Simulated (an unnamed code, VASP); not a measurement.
**One calculation of SiC, two programs**

File INCAR:

```
SYSTEM = SiC
  PREC = Accurate
  ENCUT = 520
  EDIFF = 1E-6
  ISMEAR = 0
  SIGMA = 0.04
  LREAL = .FALSE.
  LASPH = .TRUE.
  NELM = 120
  ALGO = Normal
  ISIF = 2
  LWAVE = .FALSE.
  LCHARG = .FALSE.
  LDIPOL = .TRUE.
  IDIPOL = 3
  DIPOL = 0.5 0.5 0.686
  GGA = PE
  IVDW = 12
  NBANDS = 11
  GGA_COMPAT = .FALSE.
  NELMDL = -8
```

Contents of KPOINTS:

```
regular mesh
0
G
  12 12 1
  0 0 0
```

File POSCAR:

```
SiC
1.0
    3.0912745964      0.0000000000      0.0000000000
   -1.5456372982      2.6771223306      0.0000000000
    0.0000000000      0.0000000000     21.9906306631
Si C
1 1
Direct
    0.3333333333      0.6666666667      0.6839607720
    0.0000000000      1.0000000000      0.6885697253
```

Input for the unnamed code:

```yaml
crystal:
  lattice:
    - [3.0912745964, 0.0, 0.0]
    - [-1.5456372982, 2.6771223306, 0.0]
    - [0.0, 0.0, 21.9906306631]
  atoms:
    - { symbol: Si, position: [0.3333333333, 0.6666666667, 0.683960772] }
    - { symbol: C, position: [0.0, 1.0, 0.6885697253] }
basis:
  ecutwfc: 420
kpoints:
  mp_grid: { grid: [12, 12, 1] }
hamiltonian:
  xc: pbe
  dispersion: d3bj
  pseudopotentials: { kind: paw, paw: { folder: soft_1 } }
scf:
  occupations: { method: gaussian, width: 0.04 }
  n_extra_bands: 6
  max_iter: 160
output:
  forces: true
  eigenvalues: true
efield:
  axis: 3
  dipole_correction: true
```

Alike in both runs: task single point; functional PBE; dispersion D3(BJ); k mesh 12 × 12 × 1; occupations gaussian, width 0.04 eV; no spin polarisation.

|  | VASP | unnamed code |
| --- | --- | --- |
| version | VASP 6.6.1 | unnamed code |
| potentials or method | VASP PAW PBE potentials, release 64 (Si, C), cutoff 520 eV | scalar-relativistic, plane waves, PAW |
| valence electrons in the cell | 8 | 8 |

The unnamed code gave:

- gap on the k mesh at the Fermi level (eV): 2.48
- least direct gap on the mesh (eV): 2.50
- rms of the force components (eV/Å): 0.326

**Question.** What did VASP give for the same quantities?

**Answer.** gap on the k mesh at the Fermi level (eV): 2.47; least direct gap on the mesh (eV): 2.49; rms of the force components (eV/Å): 0.328.

Atom by atom the forces differ by 0.002 eV/Å (rms over components).

How long it took:

|  | unnamed code | VASP |
| --- | --- | --- |
| wall time | 1.6 s | not given |
| run on | 4 threads | 1 core |
| processor | Intel Xeon Platinum 8259CL (Skylake/Cascade Lake) | AMD EPYC 7R43 (Zen 3) |
| launch command | `dft run input.yaml --threads 4 --pin off --max-ram 10240MiB --backend cpu --events-out ev --progress --plain --runs-dir out` | `mpirun -np 1 vasp_std > vasp.out` |

Each time is that of a single run on a shared host, so it is rough. A run may also have computed things that aren't shown. The unnamed code was a development build. These times show the scale of the cost.
